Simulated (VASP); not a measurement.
# Al (P6/mmm) in VASP: notebook, part 2 of 2

VASP 6.6.1. Earlier steps stand in the parts before.

## 3. Single point, revPBE (18.15 Å³/atom)

This run uses another cell than the first one, of 18.15 Å³/atom.

Contents of INCAR:

```
SYSTEM = Al
PREC = Accurate
ENCUT = 520
EDIFF = 1E-6
ISMEAR = -1
SIGMA = 0.1
LREAL = .False.
LASPH = .True.
NELM = 100
ALGO = Normal
ISIF = 2
LWAVE = .False.
LCHARG = .False.
GGA = RE
NBANDS = 12
```

Contents of KPOINTS:

```
regular mesh
0
Gamma
  9 9 12
  0 0 0
```

Contents of POSCAR:

```
Al
1.0
    4.6656271163      0.0000000000      0.0000000000
   -2.3328135581      4.0405516073      0.0000000000
    0.0000000000      0.0000000000      2.8877907096
Al
3
Direct
    0.0000000000      0.0000000000      0.0000000000
    0.3333333333      0.6666666667      0.5000000000
    0.6666666667      0.3333333333      0.5000000000
```

Potentials or basis: VASP PAW PBE potentials, release 64 (Al).

Launch:

```bash
$ cat potpaw_PBE.64/Al/POTCAR > POTCAR
$ mpirun -np 1 vasp_std > vasp.out
```

OUTCAR:

```text
SYSTEM = Al
   PREC = Accurate
   ENCUT = 520
   EDIFF = 1E-6
   ISMEAR = -1
   LREAL = .False.
   LASPH = .True.
   NELM = 100
   ISIF = 2
   GGA = RE

 ion  position               nearest neighbor table
   1  0.000  0.000  0.000-   2 3.06   3 3.06   2 3.06   3 3.06   2 3.06   2 3.06   3 3.06   3 3.06
                             3 3.06   3 3.06   2 3.06   2 3.06
   2  0.333  0.667  0.500-   3 2.69   3 2.69   3 2.69   1 3.06   1 3.06   1 3.06   1 3.06   1 3.06
                             1 3.06
   3  0.667  0.333  0.500-   2 2.69   2 2.69   2 2.69   1 3.06   1 3.06   1 3.06   1 3.06   1 3.06
                             1 3.06

  LATTYP: Found a hexagonal cell.
 ALAT       =     4.6656271163
 C/A-ratio  =     0.6189501727

  Lattice vectors:

 A1 = (   4.6656271163,   0.0000000000,   0.0000000000)
 A2 = (  -2.3328135581,   4.0405516073,   0.0000000000)
 A3 = (   0.0000000000,   0.0000000000,   2.8877907096)

Analysis of symmetry for initial positions (statically):
=====================================================================
 Subroutine PRICEL returns:
 Original cell was already a primitive cell.

 Routine SETGRP: Setting up the symmetry group for a
 hexagonal supercell.

 Subroutine GETGRP returns: Found 24 space group operations
 (whereof 24 operations were pure point group operations)
 out of a pool of 24 trial point group operations.

The static configuration has the point symmetry D_6h.

Analysis of symmetry for dynamics (positions and initial velocities):
=====================================================================
 Subroutine PRICEL returns:
 Original cell was already a primitive cell.

 Routine SETGRP: Setting up the symmetry group for a
 hexagonal supercell.

 Subroutine GETGRP returns: Found 24 space group operations
 (whereof 24 operations were pure point group operations)
 out of a pool of 24 trial point group operations.

The dynamic configuration has the point symmetry D_6h.

 Subroutine INISYM returns: Found 24 space group operations
 (whereof 24 operations are pure point group operations),
 and found     1 'primitive' translations

----------------------------------------------------------------------------------------

                                     Primitive cell

  volume of cell :      54.4398

  direct lattice vectors                    reciprocal lattice vectors
     4.665627116  0.000000000  0.000000000     0.214333459  0.123745480  0.000000000
    -2.332813558  4.040551607  0.000000000     0.000000000  0.247490961  0.000000000
     0.000000000  0.000000000  2.887790710     0.000000000  0.000000000  0.346285483

  length of vectors
     4.665627116  4.665627116  2.887790710     0.247490961  0.247490961  0.346285483

  position of ions in fractional coordinates (direct lattice)
     0.000000000  0.000000000  0.000000000
     0.333333333  0.666666667  0.500000000
     0.666666667  0.333333333  0.500000000

  ion indices of the primitive-cell ions
   primitive index   ion index
                 1           1
                 2           2
                 3           3

----------------------------------------------------------------------------------------

 KPOINTS: regular mesh

Automatic generation of k-mesh.
 Grid dimensions read from file:
 generate k-points for:    9    9   12

 Generating k-lattice:
[... 24 lines left out ...]
  0.111111  0.111111  0.000000      6.000000
[... 16 lines left out ...]
  0.333333  0.222222  0.083333     24.000000
  0.333333  0.333333  0.083333      4.000000
 [... further k-points ...]
   k-points           NKPTS =     84   k-points in BZ     NKDIM =     84   number of bands    NBANDS=     12
   number of dos      NEDOS =    301   number of ions     NIONS =      3
   total plane-waves  NPLWV =  31104
   dimension x,y,z NGX =    36 NGY =   36 NGZ =   24
   dimension x,y,z NGXF=    72 NGYF=   72 NGZF=   48
   ions per type =               3
   NGX,Y,Z   is equivalent  to a cutoff of  12.83, 12.83, 13.82 a.u.
   NGXF,Y,Z  is equivalent  to a cutoff of  25.66, 25.66, 27.63 a.u.
 SYSTEM =  Al
   PREC   = accura    normal or accurate (medium, high low for compatibility)
   ISTART =      0    job   : 0-new  1-cont  2-samecut
   ICHARG =      2    charge: 1-file 2-atom 10-const
   ISPIN  =      1    spin polarized calculation?
   LNONCOLLINEAR =      F non collinear calculations
   LSORBIT =      F    spin-orbit coupling
   LASPH  =      T    aspherical Exc in radial PAW
   ENCUT  =  520.0 eV  38.22 Ry    6.18 a.u.   8.67  8.67  5.37*2*pi/ulx,y,z
   NELM   =    100;   NELMIN=  2; NELMDL= -5     # of ELM steps
   EDIFF  = 0.1E-05   stopping-criterion for ELM
   LREAL  =      F    real-space projection
   EDIFFG = 0.1E-04   stopping-criterion for IOM
   NSW    =      0    number of steps for IOM
   IBRION =     -1    ionic relax: 0-MD 1-quasi-New 2-CG
   NFREE  =      0    steps in history (QN), initial steepest desc. (CG)
   ISIF   =      2    stress and relaxation
   ISYM   =      2    0-nonsym 1-usesym 2-fastsym
   POTIM  = 0.5000    time-step for ionic-motion
   TEBEG  =    0.0;   TEEND  =   0.0 temperature during run
   PSTRESS=    0.0 pullay stress
   NELECT =       9.0000    total number of electrons
   NUPDOWN=      -1.0000    fix difference up-down
   EMIN   =  10.00;   EMAX   =-10.00  energy-range for DOS
   EFERMI =   0.00;   METHOD = LEGACY
   ISMEAR =    -1;   SIGMA  =   0.10  broadening in eV -4-tet -1-fermi 0-gaus
   EFERMI_NEDOS =   21; number of points for ismear=-14 and -15
   IALGO  =     38    algorithm
   IMIX   =      4    mixing-type and parameters
     AMIX     =   0.40;   BMIX     =  1.00
     AMIX_MAG =   1.60;   BMIX_MAG =  1.00
  volume/ion in A,a.u.               =      18.15       122.46
  Fermi-wavevector in a.u.,A,eV,Ry     =   0.898497  1.697914 10.983953  0.807298
  Thomas-Fermi vector in A             =   2.021214
   LORBIT       =      0    0 simple, 1 ext, 2 COOP (PROOUT), +10 PAW based schemes
   GGA     = RE    functional components
   LHFCALC =     F    Hartree Fock is set to
   AEXX    =    0.0000 exact exchange contribution
   IVDW    =     0    specifies the selected vdW correction
   LEPSILON=     F    determine dielectric tensor
   LRPA    =     F    only Hartree local field effects (RPA)
 non-spin polarized calculation
  energy-cutoff  :      520.00
  volume of cell :       54.44
 maximum number of plane-waves:      1486
 NGX is ok and might be reduce to    36
   NGX = 17   NGY = 17   NGZ = 11

 number of electron       9.0000000 magnetization

 Free energy of the ion-electron system (eV)
  ---------------------------------------------------
  ext. energy  EPLUGINS =         0.00000000
  ---------------------------------------------------
  free energy    TOTEN  =       -10.31443247 eV

  energy without entropy =      -10.26814677  energy(sigma->0) =      -10.29128962

 E-fermi :   7.0475     XC(G=0):  -9.8144

 val. band max:        7.0340082879   @ k =   0.2222   0.0000   0.4167
 cond. band min:       7.0655028036   @ k =   0.2222   0.1111   0.3333
 fundamental gap:      0.0314945157
 Fermi energy:         7.0475144651

 k-point     1 :       0.0000    0.0000    0.0000
  band No.  band energies     occupation
      1      -3.3890      2.00000
      2       5.1934      2.00000
      3       5.1934      2.00000
      4       5.2996      2.00000
      5       5.2996      2.00000
      6       5.8038      1.99999
      7       5.9138      1.99998
      8      13.0648      0.00000
      9      14.0770      0.00000
     10      20.2001      0.00000
     11      20.3732      0.00000
     12      20.4718      0.00000
[... 331 lines left out ...]
 k-point    24 :       0.3333    0.3333    0.0833
  band No.  band energies     occupation
      1      -0.2974      2.00000
      2      -0.2602      2.00000
      3      -0.2602      2.00000
      4       8.2487      0.00001
      5       8.4649      0.00000
      6       8.4649      0.00000
      7      13.4094      0.00000
      8      13.4094      0.00000
      9      13.6566      0.00000
     10      16.2490      0.00000
     11      16.2490      0.00000
     12      16.4436      0.00000

 [... further k-points ...]
[... 5 lines left out ...]
  --------------------------------------------------------------------------------------
  -------------------------------------------------------------------------------------
  Total       -0.6363647     -0.6363647     -1.1615422     -0.0000000     -0.0000000     -0.0000000
  in kB      -18.7283826    -18.7283826    -34.1844949     -0.0000000     -0.0000000     -0.0000000
  external PRESSURE =     -23.8804201 kB  Pullay stress =       0.0000000 kB

 VOLUME and BASIS-vectors are now :
 -----------------------------------------------------------------------------
  energy-cutoff  :      520.00
  volume of cell :       54.44
      direct lattice vectors                 reciprocal lattice vectors
     4.665627116  0.000000000  0.000000000     0.214333459  0.123745480  0.000000000
    -2.332813558  4.040551607  0.000000000     0.000000000  0.247490961  0.000000000
     0.000000000  0.000000000  2.887790710     0.000000000  0.000000000  0.346285483

 POSITION                                       TOTAL-FORCE (eV/Angst)
 -----------------------------------------------------------------------------------
      0.00000      0.00000      0.00000        -0.000000      0.000000      0.000000
     -0.00000      2.69370      1.44390        -0.000000     -0.000000      0.000000
      2.33281      1.34685      1.44390         0.000000      0.000000     -0.000000
 -----------------------------------------------------------------------------------
    total drift:                               -0.000000     -0.000000     -0.000000

  FREE ENERGIE OF THE ION-ELECTRON SYSTEM (eV)
  ---------------------------------------------------
  free  energy   TOTEN  =       -10.3144324681 eV

  energy  without entropy=      -10.2681467666  energy(sigma->0) =      -10.29128962
```

It took 52 s on 1 thread of Intel Xeon 8259CL, shared host; peak memory 0.19 GiB.

What came out:

```yaml
Free_energy: -10.3144 eV
Pressure: -2.4 GPa
Band_gap_on_the_k_mesh: zero (an odd number of electrons rules out a gap without spin polarisation)
```

Levels at points of the mesh, in eV from the Fermi level:
```csv
k point,band 1,band 2,band 3,band 4,band 5,band 6,band 7,band 8
"(0.00, 0.00, 0.00)",-10.44,-1.85,-1.85,-1.75,-1.75,-1.24,-1.13,6.02
"(0.00, 0.00, 0.50)",-6.39,-5.71,1.33,1.33,2.03,2.26,2.26,2.43
```

Caveat: the PAW data sets were made with another functional, which shifts forces and pressure a little.
